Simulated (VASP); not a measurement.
# MnO2 (P4_2/mnm) in VASP: a series of runs

The runs below take MnO2 through single point, with revPBE+D3(BJ)+U, PBE+D3(BJ)+U.

Program: VASP 6.6.1. These are calculated values, not measurements. Logs are shortened: lines on timing, memory, paths and dates and some standing lists are left out, and cuts for length are marked.

**1. The cell of the first run**

The structure is tetragonal, space group P4_2/mnm (No. 136). Conventional cell: a = 4.371 Å, b = 4.371 Å, c = 2.904 Å, α = 90.00°, β = 90.00°, γ = 90.00°. Mn (site symmetry mmm) has 6 O at 1.89 Å within 2.5 Å. Within 2.5 Å of O (site symmetry m2m) lie 3 Mn at 1.89 Å and 1 O at 2.41 Å.

**2. Single point, revPBE+D3(BJ)+U, collinear spin, ferromagnetic start**

File INCAR:

```
ALGO     = Normal         # electronic algorithm
EDIFF    = 1E-6           # SCF threshold, eV
ENCUT    = 700            # plane-wave cutoff, eV
GGA      = RE             # functional
GGA_COMPAT= F            
ISIF     = 2              # what is computed and relaxed
ISMEAR   = 0              # smearing method
ISPIN    = 2              # spin polarisation
IVDW     = 12             # dispersion correction
LASPH    = T              # aspherical terms in the spheres
LCHARG   = F              # write CHGCAR
LDAU     = T              # DFT+U
LDAUJ    = 0 0          
LDAUL    = 2 -1           # shell
LDAUPRINT= 1            
LDAUTYPE = 2            
LDAUU    = 3.9 0          # U, eV
LMAXMIX  = 4              # l up to which the mixer works
LORBIT   = 11             # projections on sites
LREAL    = F              # projectors in reciprocal space
LWAVE    = F              # write WAVECAR
MAGMOM   = 2.91 2.91 0 0 0 0 # initial moments
NBANDS   = 40             # bands
NELM     = 200            # most SCF steps
PREC     = Accurate       # precision mode
SIGMA    = 0.05           # smearing width, eV
```

File KPOINTS:

```
k-points
0
Gamma
  6 6 8
```

File POSCAR:

```
MnO2
1.0
    4.3710957440      0.0000000000      0.0000000000
    0.0000000000      4.3710957440      0.0000000000
    0.0000000000      0.0000000000      2.9038057139
Mn O
2 4
Direct
    0.0000000000      0.0000000000      0.0000000000
    0.5000000000      0.5000000000      0.5000000000
    0.3051836246      0.3051836246      0.0000000000
    0.1948163754      0.8051836246      0.5000000000
    0.6948163754      0.6948163754      0.0000000000
    0.8051836246      0.1948163754      0.5000000000
```

Potentials or basis: VASP PAW PBE potentials, release 64 (Mn_sv, O).

Started as:

```bash
$ cat potpaw_PBE.64/Mn_sv/POTCAR potpaw_PBE.64/O/POTCAR > POTCAR
$ mpirun -np 1 vasp_std > vasp.out
```

OUTCAR:

```text
EDIFF = 1E-6
   ENCUT = 700
   GGA = RE
   ISIF = 2
   ISMEAR = 0
   ISPIN = 2
   IVDW = 12
   LASPH = T
   LORBIT = 11
   LREAL = F
   NELM = 200
   PREC = Accurate
 IVDW          = 12

 ion  position               nearest neighbor table
   1  0.000  0.000  0.000-   4 1.89   6 1.89   4 1.89   6 1.89   5 1.89   3 1.89
   2  0.500  0.500  0.500-   3 1.89   5 1.89   3 1.89   5 1.89   4 1.89   6 1.89
   3  0.305  0.305  0.000-   2 1.89   2 1.89   1 1.89
   4  0.195  0.805  0.500-   1 1.89   1 1.89   2 1.89
   5  0.695  0.695  0.000-   2 1.89   2 1.89   1 1.89
   6  0.805  0.195  0.500-   1 1.89   1 1.89   2 1.89

  LATTYP: Found a simple tetragonal cell.
 ALAT       =     4.3710957440
 C/A-ratio  =     0.6643198603

  Lattice vectors:

 A1 = (   4.3710957440,   0.0000000000,   0.0000000000)
 A2 = (   0.0000000000,   4.3710957440,   0.0000000000)
 A3 = (   0.0000000000,   0.0000000000,   2.9038057139)

Analysis of symmetry for initial positions (statically):
=====================================================================
 Subroutine PRICEL returns:
 Original cell was already a primitive cell.

 Routine SETGRP: Setting up the symmetry group for a
 simple tetragonal supercell.

 Subroutine GETGRP returns: Found 16 space group operations
 (whereof  8 operations were pure point group operations)
 out of a pool of 16 trial point group operations.

The static configuration has the point symmetry D_2h.
 The point group associated with its full space group is D_4h.

Analysis of symmetry for dynamics (positions and initial velocities):
=====================================================================
 Subroutine PRICEL returns:
 Original cell was already a primitive cell.

 Routine SETGRP: Setting up the symmetry group for a
 simple tetragonal supercell.

 Subroutine GETGRP returns: Found 16 space group operations
 (whereof  8 operations were pure point group operations)
 out of a pool of 16 trial point group operations.

The dynamic configuration has the point symmetry D_2h.
 The point group associated with its full space group is D_4h.

Analysis of structural, dynamic, and magnetic symmetry:
=====================================================================
 Subroutine PRICEL returns:
 Original cell was already a primitive cell.

 Routine SETGRP: Setting up the symmetry group for a
 simple tetragonal supercell.

 Subroutine GETGRP returns: Found 16 space group operations
 (whereof  8 operations were pure point group operations)
 out of a pool of 16 trial point group operations.

The overall configuration has the point symmetry D_2h.
 The point group associated with its full space group is D_4h.

 Subroutine INISYM returns: Found 16 space group operations
 (whereof  8 operations are pure point group operations),
 and found     1 'primitive' translations

[... 162 lines left out ...]
  0.0000 -0.0881  0.0000  0.1761  0.0000
  0.0000  0.0000  0.0000  0.0000  0.0978

 occupancies and eigenvectors

  o =  0.0506  v =  0.0000  0.0000  0.0000  0.0000  0.0000 -0.5447  0.0000 -0.8386  0.0000  0.0000      0.0000  0.0000  0.0000  0.0000  0.0000  0.0000  0.0000  0.0000  0.0000  0.0000
  o =  0.0880  v =  0.0000  0.0000  0.0000  0.0000  0.0000  0.0000  0.7071  0.0000  0.7071  0.0000      0.0000  0.0000  0.0000  0.0000  0.0000  0.0000  0.0000  0.0000  0.0000  0.0000
  o =  0.0978  v =  0.0000  0.0000  0.0000  0.0000  0.0000  0.0000  0.0000 -0.0000  0.0000 -1.0000      0.0000  0.0000  0.0000  0.0000  0.0000  0.0000  0.0000  0.0000  0.0000  0.0000
  o =  0.2425  v =  0.0000  0.0000  0.0000  0.0000  0.0000 -0.8386  0.0000  0.5447  0.0000 -0.0000      0.0000  0.0000  0.0000  0.0000  0.0000  0.0000  0.0000  0.0000  0.0000  0.0000
  o =  0.2642  v =  0.0000  0.0000  0.0000  0.0000  0.0000  0.0000  0.7071  0.0000 -0.7071  0.0000      0.0000  0.0000  0.0000  0.0000  0.0000  0.0000  0.0000  0.0000  0.0000  0.0000
  o =  0.4214  v = -0.0000  0.7071  0.0000 -0.7071  0.0000  0.0000  0.0000  0.0000  0.0000  0.0000      0.0000  0.0000  0.0000  0.0000  0.0000  0.0000  0.0000  0.0000  0.0000  0.0000
  o =  0.4346  v =  0.8487  0.0000 -0.5289 -0.0000  0.0000  0.0000  0.0000  0.0000  0.0000  0.0000      0.0000  0.0000  0.0000  0.0000  0.0000  0.0000  0.0000  0.0000  0.0000  0.0000
  o =  0.9216  v = -0.5289 -0.0000 -0.8487 -0.0000  0.0000  0.0000  0.0000  0.0000  0.0000  0.0000      0.0000  0.0000  0.0000  0.0000  0.0000  0.0000  0.0000  0.0000  0.0000  0.0000
  o =  0.9313  v = -0.0000  0.7071 -0.0000  0.7071  0.0000  0.0000  0.0000  0.0000  0.0000  0.0000      0.0000  0.0000  0.0000  0.0000  0.0000  0.0000  0.0000  0.0000  0.0000  0.0000
  o =  0.9399  v = -0.0000  0.0000 -0.0000  0.0000 -1.0000  0.0000  0.0000  0.0000  0.0000  0.0000      0.0000  0.0000  0.0000  0.0000  0.0000  0.0000  0.0000  0.0000  0.0000  0.0000

atom =   2  type =  1  l = 2

 onsite density matrix

spin component  1

  0.5708  0.0000 -0.2186  0.0000 -0.0000
  0.0000  0.6763  0.0000 -0.2550  0.0000
 -0.2186  0.0000  0.7854  0.0000  0.0000
  0.0000 -0.2550  0.0000  0.6763  0.0000
 -0.0000  0.0000  0.0000  0.0000  0.9399

spin component  2

  0.1855  0.0000  0.0877  0.0000  0.0000
  0.0000  0.1761  0.0000  0.0881  0.0000
  0.0877  0.0000  0.1075  0.0000  0.0000
  0.0000  0.0881  0.0000  0.1761  0.0000
  0.0000  0.0000  0.0000  0.0000  0.0978

 occupancies and eigenvectors

  o =  0.0506  v =  0.0000  0.0000  0.0000  0.0000  0.0000 -0.5447  0.0000  0.8386  0.0000 -0.0000      0.0000  0.0000  0.0000  0.0000  0.0000  0.0000  0.0000  0.0000  0.0000  0.0000
  o =  0.0880  v =  0.0000  0.0000  0.0000  0.0000  0.0000  0.0000  0.7071  0.0000 -0.7071  0.0000      0.0000  0.0000  0.0000  0.0000  0.0000  0.0000  0.0000  0.0000  0.0000  0.0000
  o =  0.0978  v =  0.0000  0.0000  0.0000  0.0000  0.0000 -0.0000 -0.0000  0.0000  0.0000  1.0000      0.0000  0.0000  0.0000  0.0000  0.0000  0.0000  0.0000  0.0000  0.0000  0.0000
  o =  0.2425  v =  0.0000  0.0000  0.0000  0.0000  0.0000 -0.8386  0.0000 -0.5447  0.0000 -0.0000      0.0000  0.0000  0.0000  0.0000  0.0000  0.0000  0.0000  0.0000  0.0000  0.0000
  o =  0.2642  v =  0.0000  0.0000  0.0000  0.0000  0.0000  0.0000 -0.7071  0.0000 -0.7071 -0.0000      0.0000  0.0000  0.0000  0.0000  0.0000  0.0000  0.0000  0.0000  0.0000  0.0000
  o =  0.4214  v =  0.0000 -0.7071  0.0000 -0.7071  0.0000  0.0000  0.0000  0.0000  0.0000  0.0000      0.0000  0.0000  0.0000  0.0000  0.0000  0.0000  0.0000  0.0000  0.0000  0.0000
  o =  0.4346  v = -0.8487  0.0000 -0.5289  0.0000 -0.0000  0.0000  0.0000  0.0000  0.0000  0.0000      0.0000  0.0000  0.0000  0.0000  0.0000  0.0000  0.0000  0.0000  0.0000  0.0000
  o =  0.9216  v = -0.5289  0.0000  0.8487  0.0000  0.0000  0.0000  0.0000  0.0000  0.0000  0.0000      0.0000  0.0000  0.0000  0.0000  0.0000  0.0000  0.0000  0.0000  0.0000  0.0000
  o =  0.9313  v =  0.0000 -0.7071  0.0000  0.7071  0.0000  0.0000  0.0000  0.0000  0.0000  0.0000      0.0000  0.0000  0.0000  0.0000  0.0000  0.0000  0.0000  0.0000  0.0000  0.0000
  o =  0.9399  v =  0.0000 -0.0000  0.0000  0.0000 -1.0000  0.0000  0.0000  0.0000  0.0000  0.0000      0.0000  0.0000  0.0000  0.0000  0.0000  0.0000  0.0000  0.0000  0.0000  0.0000

 number of electron      54.0000009 magnetization       6.0069146

 Free energy of the ion-electron system (eV)
  ---------------------------------------------------
  ext. energy  EPLUGINS =         0.00000000
  ---------------------------------------------------
  free energy    TOTEN  =       -40.55241972 eV

  energy without entropy =      -40.55238515  energy(sigma->0) =      -40.55240244

 E-fermi :   6.6880     XC(G=0): -11.8795

 val. band max:        6.6086355240   @ k =   0.0000   0.0000   0.1250
 cond. band min:       6.7427673205   @ k =   0.0000   0.0000   0.0000
 fundamental gap:      0.1341317965
 Fermi energy:         6.6880018641

 spin component 1

 k-point     1 :       0.0000    0.0000    0.0000
  band No.  band energies     occupation
      1     -75.7981      1.00000
      2     -75.7953      1.00000
      3     -44.4385      1.00000
      4     -44.4306      1.00000
      5     -44.4038      1.00000
      6     -44.4038      1.00000
[... 2009 lines left out ...]
     38      21.7488      0.00000
     39      23.0374      0.00000

 [... further k-points ...]

 [bands above 39 left out]

------------------------ aborting loop because EDIFF is reached ----------------------------------------

 Edisp (eV)   -1.93513

 E8    (eV) :    -1.2316

  FORCE on cell =-STRESS in cart. coord.  units (eV):
  Direction    XX          YY          ZZ          XY          YZ          ZX
  --------------------------------------------------------------------------------------
  -------------------------------------------------------------------------------------
  Total       2.82981     2.82981     2.27848     0.00000     0.00000     0.00000
  in kB      81.71849    81.71849    65.79732     0.00000     0.00000     0.00000
  external pressure =       76.41 kB  Pullay stress =        0.00 kB

 VOLUME and BASIS-vectors are now :
 -----------------------------------------------------------------------------
  energy-cutoff  :      700.00
  volume of cell :       55.48
      direct lattice vectors                 reciprocal lattice vectors
     4.371095744  0.000000000  0.000000000     0.228775588  0.000000000  0.000000000
     0.000000000  4.371095744  0.000000000     0.000000000  0.228775588  0.000000000
     0.000000000  0.000000000  2.903805714     0.000000000  0.000000000  0.344375657

 POSITION                                       TOTAL-FORCE (eV/Angst)
 -----------------------------------------------------------------------------------
      0.00000      0.00000      0.00000         0.000000     -0.000000     -0.000000
      2.18555      2.18555      1.45190         0.000000     -0.000000     -0.000000
      1.33399      1.33399      0.00000        -0.005128     -0.005128      0.000000
      0.85156      3.51953      1.45190         0.005128     -0.005128      0.000000
      3.03711      3.03711      0.00000         0.005128      0.005128     -0.000000
      3.51953      0.85156      1.45190        -0.005128      0.005128     -0.000000
 -----------------------------------------------------------------------------------
    total drift:                               -0.000000      0.000000     -0.000000

  FREE ENERGIE OF THE ION-ELECTRON SYSTEM (eV)
  ---------------------------------------------------
  free  energy   TOTEN  =       -42.4875486729 eV

  energy  without entropy=      -42.4875141068  energy(sigma->0) =      -42.48753139

 total charge

# of ion       s       p       d       tot
------------------------------------------
    1        2.207   6.119   4.367  12.693
    2        2.207   6.119   4.367  12.693
    3        1.567   3.507   0.000   5.074
    4        1.567   3.507   0.000   5.074
    5        1.567   3.507   0.000   5.074
    6        1.567   3.507   0.000   5.074
--------------------------------------------------
tot         10.682  26.266   8.734  45.682

 magnetization (x)

# of ion       s       p       d       tot
------------------------------------------
    1        0.017   0.015   2.898   2.931
    2        0.017   0.015   2.898   2.931
    3       -0.002  -0.021   0.000  -0.023
    4       -0.002  -0.021   0.000  -0.023
    5       -0.002  -0.021   0.000  -0.023
    6       -0.002  -0.021   0.000  -0.023
--------------------------------------------------
tot          0.027  -0.055   5.797   5.768
```

Run time: 4 min. Hardware: 1 thread of Intel Xeon Platinum 8488C (Sapphire Rapids), shared host; peak memory 0.39 GiB.

What came out:

| Quantity | Value |
| --- | --- |
| Free energy | -42.4875 eV |
| Pressure | 7.6 GPa |
| Largest force | 0.007 eV/Å |
| Band gap on the k mesh | zero (filled and empty bands overlap) |
| Net moment | 6.01 μB per cell |
| Site moments | Mn +2.93; O -0.02 μB |
| Valence electrons inside the program's atomic spheres | Mn 12.69; O 5.07 |
| Dispersion energy per atom | -0.323 eV |

Forces on the atoms (eV/Å):
```
Mn   0.000  0.000  0.000
Mn   0.000  0.000  0.000
O   -0.005 -0.005  0.000
O    0.005 -0.005  0.000
O    0.005  0.005  0.000
O   -0.005  0.005  0.000
```

Eigenvalues of the final occupation matrices:
| site | spin | trace | eigenvalues |
| --- | --- | --- | --- |
| site 1 d | 1 | 3.65 | 0.42 0.43 0.92 0.93 0.94 |
| site 1 d | 2 | 0.74 | 0.05 0.09 0.10 0.24 0.26 |
| site 2 d | 1 | 3.65 | 0.42 0.43 0.92 0.93 0.94 |
| site 2 d | 2 | 0.74 | 0.05 0.09 0.10 0.24 0.26 |

Caveat: the cell stands under pressure; the PAW data sets were made with another functional, which shifts forces and pressure a little; the run started ferromagnetic, and an antiferromagnetic order may lie lower in energy. The state reached can hang on the start; a lower one may exist.

[end of part 1 of 2]

The gap in the log of VASP goes by the Fermi energy; the results here count the filled bands.